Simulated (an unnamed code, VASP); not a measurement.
# Two plane-wave programs on Ta

File INCAR:

```
PREC = Accurate
ENCUT = 600
EDIFF = 1E-6
ISMEAR = -1
SIGMA = 0.1
LREAL = False
LASPH = True
NELM = 60
ALGO = Normal
ISIF = 3
LWAVE = False
LCHARG = False
GGA = CA
IBRION = 2
NSW = 80
EDIFFG = -0.01
```

File KPOINTS:

```
regular mesh
0
Gamma
  13 13 13
```

File POSCAR:

```
Ta
1.0
   -1.6529000000      1.6529000000      1.6529000000
    1.6529000000     -1.6529000000      1.6529000000
    1.6529000000      1.6529000000     -1.6529000000
Ta
1
Direct
    0.0000000000      0.0000000000      0.0000000000
```

Input for the unnamed code:

```yaml
crystal:
  lattice:
    - [-1.6529, 1.6529, 1.6529]
    - [1.6529, -1.6529, 1.6529]
    - [1.6529, 1.6529, -1.6529]
  atoms:
    - { symbol: Ta, position: [0.0, 0.0, 0.0] }
hamiltonian:
  xc: lda
  pseudopotentials:
    kind: paw
    paw:
      Ta: "pseudopotentials/Ta.paw"
basis:
  ecutwfc: 420
  fft_grid_basis: typed
kpoints:
  mp_grid: { grid: [13, 13, 13], shift: [0, 0, 0] }
magnetization:
  spin_polarized: false
scf:
  occupations: { method: fermi_dirac, width: 0.1 }
relax:
  max_steps: 60
  f_tol: 0.01
  cell: {}
```

Alike in both runs: task relaxation of cell and atoms; functional LDA; k mesh 13 × 13 × 13; occupations fermi-dirac, width 0.1 eV; no spin polarisation.

|  | VASP | unnamed code |
| --- | --- | --- |
| version | VASP 6.6.1 | unnamed code |
| potentials or method | VASP PAW LDA potentials, release 64 (Ta_pv), cutoff 600 eV | plane waves (420 eV) with PAW, scalar-relativistic |
| valence electrons in the cell | 11 | 13 |

```tsv
	VASP	unnamed code	unnamed code less VASP
relaxed volume (Å³/atom)	17.32	17.25	-0.068
relaxed cell length with the largest relative difference (Å)	2.823	2.819	-0.0037
```

LDA's correlation is that of Perdew and Zunger in VASP and of Perdew and Wang (1992) in the unnamed code. VASP's potentials hold 11 valence electrons a cell and the unnamed code's 13, so a difference there can come from the potentials and not from the codes.

Neither program's run includes spin-orbit coupling.
